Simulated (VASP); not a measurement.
# Ru2S3 (P4mm) in VASP: single point with PBE

Aim: the single point of Ru2S3 with PBE.

All numbers are computed with VASP 6.6.1; they aren't measurements. Logs are shortened: lines on timing, memory, paths and dates and some standing lists are left out, and cuts for length are marked.

### 1 The cell of the first run

Symmetry: P4mm, No. 99, tetragonal system. Conventional cell: a = 4.020 Å, b = 4.020 Å, c = 7.023 Å, α = 90.00°, β = 90.00°, γ = 90.00°. Within 3.0 Å of Ru (site symmetry 2mm) lie 6 S at 2.29 to 2.50 Å and 4 Ru at 2.84 Å. S (site symmetry 4mm) has 4 Ru at 2.29 Å and 4 S at 2.87 Å within 3.0 Å. S (site symmetry 4mm) has 4 Ru at 2.50 Å and 5 S at 2.87 to 2.96 Å within 3.3 Å. S (site symmetry 4mm) has 4 Ru at 2.50 Å and 1 S at 2.96 Å within 3.3 Å.

The cell was generated, and may not be a known phase.

### 2 Single point, PBE, collinear spin, ferromagnetic start

Input file INCAR:

```
SYSTEM = Ru2S3
ALGO = Normal ; EDIFF = 1E-6
ENCUT = 500 ; GGA = PE
GGA_COMPAT = .False. ; ISIF = 2
ISMEAR = 0 ; ISPIN = 2
LASPH = .True. ; LCHARG = .True.
LELF = .True. ; LMAXMIX = 4
LORBIT = 11 ; LREAL = .False.
LVHAR = .True. ; LWAVE = .False.
MAGMOM = 1 1 0 0 0 ; NBANDS = 35
NELM = 200 ; PREC = Accurate
SIGMA = 0.15
```

Input file KPOINTS:

```
k-points
0
Gamma
  3 3 2
  0 0 0
```

Input file POSCAR:

```
Ru2S3
1.0
    4.0195496799      0.0000000000      0.0000000000
    0.0000000000      4.0195496799      0.0000000000
    0.0000000000      0.0000000000      7.0230566061
Ru S
2 3
Direct
    0.5000000000      0.0000000000      0.0689414971
    0.0000000000      0.5000000000      0.0689414971
    0.0000000000      0.0000000000      0.9124428340
    0.5000000000      0.5000000000      0.8578988871
    0.5000000000      0.5000000000      0.2799828548
```

Potentials or basis: VASP PAW PBE potentials, release 64 (Ru_pv, S).

Launch:

```
cat potpaw_PBE.64/Ru_pv/POTCAR potpaw_PBE.64/S/POTCAR > POTCAR
mpirun -np 1 vasp_std > vasp.out
```

OUTCAR:

```text
SYSTEM = Ru2S3
   EDIFF = 1E-6
   ENCUT = 500
   GGA = PE
   ISIF = 2
   ISMEAR = 0
   ISPIN = 2
   LASPH = .True.
   LORBIT = 11
   LREAL = .False.
   NELM = 200
   PREC = Accurate

 ion  position               nearest neighbor table
   1  0.500  0.000  0.069-   3 2.29   3 2.29   5 2.50   5 2.50   4 2.50   4 2.50   2 2.84   2 2.84
                             2 2.84   2 2.84
   2  0.000  0.500  0.069-   3 2.29   3 2.29   5 2.50   5 2.50   4 2.50   4 2.50   1 2.84   1 2.84
                             1 2.84   1 2.84
   3  0.000  0.000  0.912-   1 2.29   2 2.29   2 2.29   1 2.29
   4  0.500  0.500  0.858-   1 2.50   2 2.50   1 2.50   2 2.50
   5  0.500  0.500  0.280-   1 2.50   2 2.50   1 2.50   2 2.50

  LATTYP: Found a simple tetragonal cell.
 ALAT       =     4.0195496799
 C/A-ratio  =     1.7472247305

  Lattice vectors:

 A1 = (   4.0195496799,   0.0000000000,   0.0000000000)
 A2 = (   0.0000000000,   4.0195496799,   0.0000000000)
 A3 = (   0.0000000000,   0.0000000000,   7.0230566061)

Analysis of symmetry for initial positions (statically):
=====================================================================
 Subroutine PRICEL returns:
 Original cell was already a primitive cell.

 Routine SETGRP: Setting up the symmetry group for a
 simple tetragonal supercell.

 Subroutine GETGRP returns: Found  8 space group operations
 (whereof  8 operations were pure point group operations)
 out of a pool of 16 trial point group operations.

The static configuration has the point symmetry C_4v.

Analysis of symmetry for dynamics (positions and initial velocities):
=====================================================================
 Subroutine PRICEL returns:
 Original cell was already a primitive cell.

 Routine SETGRP: Setting up the symmetry group for a
 simple tetragonal supercell.

 Subroutine GETGRP returns: Found  8 space group operations
 (whereof  8 operations were pure point group operations)
 out of a pool of 16 trial point group operations.

The dynamic configuration has the point symmetry C_4v.

Analysis of structural, dynamic, and magnetic symmetry:
=====================================================================
 Subroutine PRICEL returns:
 Original cell was already a primitive cell.

 Routine SETGRP: Setting up the symmetry group for a
 simple tetragonal supercell.

 Subroutine GETGRP returns: Found  8 space group operations
 (whereof  8 operations were pure point group operations)
 out of a pool of 16 trial point group operations.

The overall configuration has the point symmetry C_4v.

 Subroutine INISYM returns: Found  8 space group operations
 (whereof  8 operations are pure point group operations),
 and found     1 'primitive' translations

----------------------------------------------------------------------------------------

                                     Primitive cell

  volume of cell :     113.4700

  direct lattice vectors                    reciprocal lattice vectors
     4.019549680  0.000000000  0.000000000     0.248784088  0.000000000  0.000000000
     0.000000000  4.019549680  0.000000000     0.000000000  0.248784088  0.000000000
     0.000000000  0.000000000  7.023056606     0.000000000  0.000000000  0.142388145

  length of vectors
     4.019549680  4.019549680  7.023056606     0.248784088  0.248784088  0.142388145

  position of ions in fractional coordinates (direct lattice)
     0.500000000  0.000000000  0.068941497
     0.000000000  0.500000000  0.068941497
     0.000000000  0.000000000  0.912442834
     0.500000000  0.500000000  0.857898887
     0.500000000  0.500000000  0.279982855

  ion indices of the primitive-cell ions
   primitive index   ion index
                 1           1
                 2           2
                 3           3
                 4           4
                 5           5

----------------------------------------------------------------------------------------

 KPOINTS: k-points

Automatic generation of k-mesh.
 Grid dimensions read from file:
 generate k-points for:    3    3    2

 Generating k-lattice:

  Cartesian coordinates                     Fractional coordinates (reciprocal lattice)
     0.082928029  0.000000000  0.000000000     0.333333333  0.000000000  0.000000000
     0.000000000  0.082928029  0.000000000     0.000000000  0.333333333  0.000000000
     0.000000000  0.000000000  0.071194072     0.000000000  0.000000000  0.500000000

  Length of vectors
     0.082928029  0.082928029  0.071194072

  Shift w.r.t. Gamma in fractional coordinates (k-lattice)
     0.000000000  0.000000000  0.000000000

 Subroutine IBZKPT returns following result:
 ===========================================

 Found      6 irreducible k-points:

 Following reciprocal coordinates:
            Coordinates               Weight
  0.000000  0.000000  0.000000      1.000000
  0.333333  0.000000  0.000000      4.000000
  0.333333  0.333333  0.000000      4.000000
  0.000000  0.000000  0.500000      1.000000
  0.333333  0.000000  0.500000      4.000000
  0.333333  0.333333  0.500000      4.000000
   k-points           NKPTS =      6   k-points in BZ     NKDIM =      6   number of bands    NBANDS=     35
   number of dos      NEDOS =    301   number of ions     NIONS =      5
   total plane-waves  NPLWV =  48600
   dimension x,y,z NGX =    30 NGY =   30 NGZ =   54
   dimension x,y,z NGXF=    60 NGYF=   60 NGZF=  108
   ions per type =               2   3
   NGX,Y,Z   is equivalent  to a cutoff of  12.41, 12.41, 12.78 a.u.
   NGXF,Y,Z  is equivalent  to a cutoff of  24.82, 24.82, 25.57 a.u.
 SYSTEM =  Ru2S3
   PREC   = accura    normal or accurate (medium, high low for compatibility)
   ISTART =      0    job   : 0-new  1-cont  2-samecut
   ICHARG =      2    charge: 1-file 2-atom 10-const
   ISPIN  =      2    spin polarized calculation?
   LNONCOLLINEAR =      F non collinear calculations
   LSORBIT =      F    spin-orbit coupling
   LASPH  =      T    aspherical Exc in radial PAW
   ENCUT  =  500.0 eV  36.75 Ry    6.06 a.u.   7.33  7.33 12.80*2*pi/ulx,y,z
   NELM   =    200;   NELMIN=  2; NELMDL= -5     # of ELM steps
   EDIFF  = 0.1E-05   stopping-criterion for ELM
   LREAL  =      F    real-space projection
   EDIFFG = 0.1E-04   stopping-criterion for IOM
   NSW    =      0    number of steps for IOM
   IBRION =     -1    ionic relax: 0-MD 1-quasi-New 2-CG
   NFREE  =      0    steps in history (QN), initial steepest desc. (CG)
   ISIF   =      2    stress and relaxation
   ISYM   =      2    0-nonsym 1-usesym 2-fastsym
   POTIM  = 0.5000    time-step for ionic-motion
   TEBEG  =    0.0;   TEEND  =   0.0 temperature during run
   PSTRESS=    0.0 pullay stress
   NELECT =      46.0000    total number of electrons
   NUPDOWN=      -1.0000    fix difference up-down
   EMIN   =  10.00;   EMAX   =-10.00  energy-range for DOS
   EFERMI =   0.00;   METHOD = LEGACY
   ISMEAR =     0;   SIGMA  =   0.15  broadening in eV -4-tet -1-fermi 0-gaus
   EFERMI_NEDOS =   21; number of points for ismear=-14 and -15
   IALGO  =     38    algorithm
   IMIX   =      4    mixing-type and parameters
     AMIX     =   0.40;   BMIX     =  1.00
     AMIX_MAG =   1.60;   BMIX_MAG =  1.00
  volume/ion in A,a.u.               =      22.69       153.15
  Fermi-wavevector in a.u.,A,eV,Ry     =   1.211622  2.289633 19.973729  1.468028
  Thomas-Fermi vector in A             =   2.347132
   LORBIT       =     11    0 simple, 1 ext, 2 COOP (PROOUT), +10 PAW based schemes
   GGA     = PE    functional components
   LHFCALC =     F    Hartree Fock is set to
   AEXX    =    0.0000 exact exchange contribution
   IVDW    =     0    specifies the selected vdW correction
   LEPSILON=     F    determine dielectric tensor
   LRPA    =     F    only Hartree local field effects (RPA)
 spin polarized calculation
 Gauss-broadening in eV      SIGMA  =   0.15
  energy-cutoff  :      500.00
  volume of cell :      113.47
 maximum number of plane-waves:      2937
 NGX is ok and might be reduce to    30

 number of electron      46.0000011 magnetization      -0.0021060

 number of electron      46.0000011 magnetization       0.0002303

 Free energy of the ion-electron system (eV)
  ---------------------------------------------------
  ext. energy  EPLUGINS =         0.00000000
  ---------------------------------------------------
  free energy    TOTEN  =       -31.76045104 eV

  energy without entropy =      -31.73078328  energy(sigma->0) =      -31.74561716

 E-fermi :   4.9697     XC(G=0):  -9.0227

 val. band max:        4.3630173255   @ k =   0.3333   0.0000   0.5000
 cond. band min:       5.0270531146   @ k =   0.3333   0.3333   0.0000
 fundamental gap:      0.6640357890
 Fermi energy:         4.9697363754

 spin component 1

 k-point     1 :       0.0000    0.0000    0.0000
  band No.  band energies     occupation
      1     -38.7301      1.00000
      2     -38.7301      1.00000
      3     -38.4191      1.00000
      4     -38.4191      1.00000
      5     -38.3071      1.00000
      6     -38.2260      1.00000
[... 217 lines left out ...]
     34      13.4094      0.00000
     35      14.2046      0.00000
 Fermi energy:         4.9697363754

 spin component 2

 k-point     1 :       0.0000    0.0000    0.0000
  band No.  band energies     occupation
      1     -38.7301      1.00000
      2     -38.7301      1.00000
      3     -38.4190      1.00000
      4     -38.4190      1.00000
      5     -38.3070      1.00000
      6     -38.2259      1.00000
[... 217 lines left out ...]
     34      13.4094      0.00000
     35      14.2044      0.00000

------------------------ aborting loop because EDIFF is reached ----------------------------------------

  FORCE on cell =-STRESS in cart. coord.  units (eV):
  Direction    XX          YY          ZZ          XY          YZ          ZX
  --------------------------------------------------------------------------------------
  -------------------------------------------------------------------------------------
  Total       -0.1588805     -0.1588805      0.0639026      0.0000000      0.0000000      0.0000000
  in kB       -2.2433667     -2.2433667      0.9022948      0.0000000      0.0000000      0.0000000
  external PRESSURE =      -1.1948129 kB  Pullay stress =       0.0000000 kB

 VOLUME and BASIS-vectors are now :
 -----------------------------------------------------------------------------
  energy-cutoff  :      500.00
  volume of cell :      113.47
      direct lattice vectors                 reciprocal lattice vectors
     4.019549680  0.000000000  0.000000000     0.248784088  0.000000000  0.000000000
     0.000000000  4.019549680  0.000000000     0.000000000  0.248784088  0.000000000
     0.000000000  0.000000000  7.023056606     0.000000000  0.000000000  0.142388145

 POSITION                                       TOTAL-FORCE (eV/Angst)
 -----------------------------------------------------------------------------------
      2.00977      0.00000      0.48418         0.000000      0.000000     -0.000802
      0.00000      2.00977      0.48418        -0.000000     -0.000000     -0.000802
      0.00000      0.00000      6.40814         0.000000      0.000000     -0.020794
      2.00977      2.00977      6.02507         0.000000     -0.000000      0.009814
      2.00977      2.00977      1.96634         0.000000      0.000000      0.012583
 -----------------------------------------------------------------------------------
    total drift:                                0.000000     -0.000000      0.000102

  FREE ENERGIE OF THE ION-ELECTRON SYSTEM (eV)
  ---------------------------------------------------
  free  energy   TOTEN  =       -31.7604510442 eV

  energy  without entropy=      -31.7307832781  energy(sigma->0) =      -31.74561716

 total charge

# of ion       s       p       d       tot
------------------------------------------
    1        0.313   6.270   6.098  12.680
    2        0.313   6.270   6.098  12.680
    3        1.375   2.244   0.000   3.618
    4        1.378   2.242   0.000   3.620
    5        1.352   2.257   0.000   3.609
--------------------------------------------------
tot          4.729  19.283  12.196  36.208

 magnetization (x)

# of ion       s       p       d       tot
------------------------------------------
    1        0.000   0.000   0.000   0.000
    2        0.000   0.000   0.000   0.000
    3       -0.000  -0.000   0.000  -0.000
    4       -0.000  -0.000   0.000  -0.000
    5       -0.000  -0.000   0.000  -0.000
--------------------------------------------------
tot          0.000  -0.000   0.000   0.000
```

Run time: 56 s. Hardware: 1 thread of AMD EPYC (Zen 3), shared host; peak memory 0.22 GiB.

What came out:

* Free energy: -31.7605 eV
* Pressure: -0.1 GPa
* Largest force: 0.021 eV/Å
* Band gap on the k mesh: zero (filled and empty bands overlap)
* Net moment: 0.00 μB per cell
* Valence electrons inside the program's atomic spheres: Ru 12.68; S 3.62, 3.61 (each value once)

Forces on the atoms (eV/Å):
```
Ru   0.000  0.000 -0.001
Ru   0.000  0.000 -0.001
S    0.000  0.000 -0.021
S    0.000  0.000  0.010
S    0.000  0.000  0.013
```

Stress tensor (GPa, compression positive):
```
-0.22  0.00  0.00
 0.00 -0.22  0.00
 0.00  0.00  0.09
```

Levels at points of the mesh, in eV from the Fermi level:
Spin up:
```
           k point  band 20  band 21  band 22  band 23  band 24  band 25  band 26  band 27
(0.00, 0.00, 0.00)    -1.71    -1.23    -1.11     0.57     1.34     1.34     1.82     1.82
(0.00, 0.00, 0.50)    -1.80    -1.11    -1.07     0.57     1.34     1.34     1.72     1.72
```
Spin down:
```tsv
k point	band 19	band 20	band 21	band 22	band 23	band 24	band 25	band 26	band 27	band 28
(0.00, 0.00, 0.00)	-1.80	-1.71	-1.23	-1.11	0.57	1.34	1.34	1.82	1.82	2.32
(0.00, 0.00, 0.50)	-2.35	-1.80	-1.11	-1.07	0.57	1.34	1.34	1.72	1.72	2.49
```

Caveat: the k points lie up to 0.52 Å⁻¹ apart, too coarse for converged energies and pressures of a metal; this functional lacks dispersion, which binds layers or chains, so the pressure and a relaxed spacing across them are unreliable.

The gap in the log of VASP goes by the Fermi energy; the results here count the filled bands.